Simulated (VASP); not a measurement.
# HfS2 in VASP: a series of runs, part 2 of 2

VASP 6.6.1. Earlier steps stand in the parts before.

## (4) Single point, PBE+D3(BJ)

Contents of INCAR:

```
SYSTEM = HfS2
ALGO = Normal ; DIPOL = 0.5 0.5 0.500
EDIFF = 1E-6 ; ENCUT = 400
GGA = PE ; GGA_COMPAT = .False.
IDIPOL = 3 ; ISIF = 2
ISMEAR = 0 ; IVDW = 12
LASPH = .True. ; LCHARG = .False.
LDIPOL = .True. ; LREAL = .False.
LWAVE = .False. ; NBANDS = 18
NELM = 120 ; NELMDL = -8
PREC = Accurate ; SIGMA = 0.02
```

Contents of KPOINTS:

```
k-points
0
Gamma
  9 9 1
  0 0 0
```

Contents of POSCAR:

```
HfS2
1.0
    3.6180000000      0.0000000000      0.0000000000
   -1.8090000000      3.1332799109      0.0000000000
    0.0000000000      0.0000000000     32.0000000000
Hf S
1 2
Direct
    0.0000000000      0.0000000000      0.5000000000
    0.3333333333      0.6666666667      0.5478437500
    0.6666666667      0.3333333333      0.4521562500
```

On the command line:

```
cat potpaw_PBE.64/Hf_pv/POTCAR potpaw_PBE.64/S/POTCAR > POTCAR
mpirun -np 1 vasp_std > vasp.out
```

Wall time 88 s (1 thread of Intel Xeon 6975P-C, shared host); peak memory 0.33 GiB.

It converged, with:

* Free energy: -23.5264 eV
* Largest force: 0.945 eV/Å
* Band gap on the k mesh: 1.03 eV, indirect (least direct gap 2.01 eV)
* Dispersion energy per atom: -0.225 eV

Forces on the atoms (eV/Å):
```
Hf   0.000  0.000  0.000
S    0.000  0.000 -0.945
S    0.000  0.000  0.945
```

Levels at points of the mesh, in eV from the valence-band top:
| k point | band 7 | band 8 | band 9 | band 10 | band 11 | band 12 | band 13 | band 14 | band 15 | band 16 |
| --- | --- | --- | --- | --- | --- | --- | --- | --- | --- | --- |
| (0.00, 0.00, 0.00) | -2.33 | -2.33 | -1.08 | 0.00 | 0.00 | 2.04 | 2.04 | 2.46 | 5.11 | 5.28 |

Caveat: spin-orbit coupling is left out, which moves the levels of the heavy elements.

## (5) Single point, PBE+D3(BJ)

This run uses another cell than the first one, of 125.85 Å³/atom, 1.041 times its volume.

Contents of INCAR:

```
SYSTEM = HfS2
ALGO = Normal ; DIPOL = 0.5 0.5 0.500
EDIFF = 1E-6 ; ENCUT = 400
GGA = PE ; GGA_COMPAT = .FALSE.
IDIPOL = 3 ; ISIF = 2
ISMEAR = 0 ; IVDW = 12
LASPH = .TRUE. ; LCHARG = .FALSE.
LDIPOL = .TRUE. ; LREAL = .FALSE.
LWAVE = .FALSE. ; NBANDS = 18
NELM = 120 ; NELMDL = -8
PREC = Accurate ; SIGMA = 0.02
```

Contents of KPOINTS:

```
k-points
0
G
  9 9 1
  0 0 0
```

Contents of POSCAR:

```
HfS2
1.0
    3.6910000000      0.0000000000      0.0000000000
   -1.8455000000      3.1964997654      0.0000000000
    0.0000000000      0.0000000000     32.0000000000
Hf S
1 2
Direct
    0.0000000000      0.0000000000      0.5000000000
    0.3333333333      0.6666666667      0.5419375000
    0.6666666667      0.3333333333      0.4580625000
```

Potentials or basis: VASP PAW PBE potentials, release 64 (Hf_pv, S).

On the command line:

```
cat potpaw_PBE.64/Hf_pv/POTCAR potpaw_PBE.64/S/POTCAR > POTCAR
mpirun -np 1 vasp_std > vasp.out
```

OUTCAR:

```text
SYSTEM = HfS2
   EDIFF = 1E-6
   ENCUT = 400
   GGA = PE
   ISIF = 2
   ISMEAR = 0
   IVDW = 12
   LASPH = .TRUE.
   LREAL = .FALSE.
   NELM = 120
   NELMDL = -8
   PREC = Accurate
 IVDW          = 12

 ion  position               nearest neighbor table
   1  0.000  0.000  0.500-   2 2.52   3 2.52   3 2.52   2 2.52   3 2.52   2 2.52
   2  0.333  0.667  0.542-   1 2.52   1 2.52   1 2.52
   3  0.667  0.333  0.458-   1 2.52   1 2.52   1 2.52

  LATTYP: Found a hexagonal cell.
 ALAT       =     3.6910000000
 C/A-ratio  =     8.6697371986

  Lattice vectors:

 A1 = (   3.6910000000,   0.0000000000,   0.0000000000)
 A2 = (  -1.8455000000,   3.1964997654,   0.0000000000)
 A3 = (   0.0000000000,   0.0000000000,  32.0000000000)

Analysis of symmetry for initial positions (statically):
=====================================================================
 Subroutine PRICEL returns:
 Original cell was already a primitive cell.

 Routine SETGRP: Setting up the symmetry group for a
 hexagonal supercell.

 Subroutine GETGRP returns: Found 12 space group operations
 (whereof 12 operations were pure point group operations)
[... 159 lines left out ...]
 fundamental gap:      1.7028355787
 Fermi energy:        -4.6238200349

 k-point     1 :       0.0000    0.0000    0.0000
  band No.  band energies     occupation
      1     -35.3269      2.00000
      2     -35.2024      2.00000
      3     -35.2024      2.00000
      4     -17.6190      2.00000
      5     -15.9805      2.00000
      6      -8.6037      2.00000
[... 229 lines left out ...]
      5     -16.1240      2.00000
      6      -8.5376      2.00000
[... 10 lines left out ...]
     17       3.6733      0.00000
     18       4.2792      0.00000

------------------------ aborting loop because EDIFF is reached ----------------------------------------

 vacuum level on the upper side and lower side of the slab       (xc-potential included)        -0.007        -0.007

 Edisp (eV)   -0.67100

 E8    (eV) :    -0.3079

  FORCE on cell =-STRESS in cart. coord.  units (eV):
  Direction    XX          YY          ZZ          XY          YZ          ZX
  --------------------------------------------------------------------------------------
  -------------------------------------------------------------------------------------
  Total       0.13975     0.13975     2.31458    -0.00000     0.00000    -0.00000
  in kB       0.59307     0.59307     9.82231    -0.00000     0.00000    -0.00000
  external pressure =        3.67 kB  Pullay stress =        0.00 kB

 VOLUME and BASIS-vectors are now :
 -----------------------------------------------------------------------------
  energy-cutoff  :      400.00
  volume of cell :      377.54
      direct lattice vectors                 reciprocal lattice vectors
     3.691000000  0.000000000  0.000000000     0.270929287  0.156421097  0.000000000
    -1.845500000  3.196499765  0.000000000     0.000000000  0.312842194  0.000000000
     0.000000000  0.000000000 32.000000000     0.000000000  0.000000000  0.031250000

 POSITION                                       TOTAL-FORCE (eV/Angst)
 -----------------------------------------------------------------------------------
      0.00000      0.00000     16.00000         0.000000      0.000000      0.000000
     -0.00000      2.13100     17.34200        -0.000000      0.000000      0.872207
      1.84550      1.06550     14.65800         0.000000      0.000000     -0.872207
 -----------------------------------------------------------------------------------
    total drift:                                0.000000     -0.000000     -0.000000

  FREE ENERGIE OF THE ION-ELECTRON SYSTEM (eV)
  ---------------------------------------------------
  free  energy   TOTEN  =       -23.5072297385 eV

  energy  without entropy=      -23.5072297385  energy(sigma->0) =      -23.50722974

 vacuum level on the upper side and lower side of the slab         1.685         1.685
```

Wall time 79 s (1 thread of Intel Xeon 6975P-C, shared host); peak memory 0.34 GiB.

Results:

```yaml
Free_energy: -23.5072 eV
Largest_force: 0.872 eV/Å
Band_gap_on_the_k_mesh: 1.70 eV, indirect (least direct gap 2.11 eV)
Dispersion_energy_per_atom: -0.224 eV
```

Forces in eV/Å, atoms in the order of the input:
```
Hf   0.000  0.000  0.000
S    0.000  0.000  0.872
S    0.000  0.000 -0.872
```

Levels at points of the mesh, in eV from the valence-band top:
```
           k point  band 8  band 9  band 10  band 11  band 12  band 13  band 14  band 15
(0.00, 0.00, 0.00)   -2.90   -0.59     0.00     0.00     2.11     2.11     3.20     5.55
```

Caveat: spin-orbit coupling is left out, which moves the levels of the heavy elements.
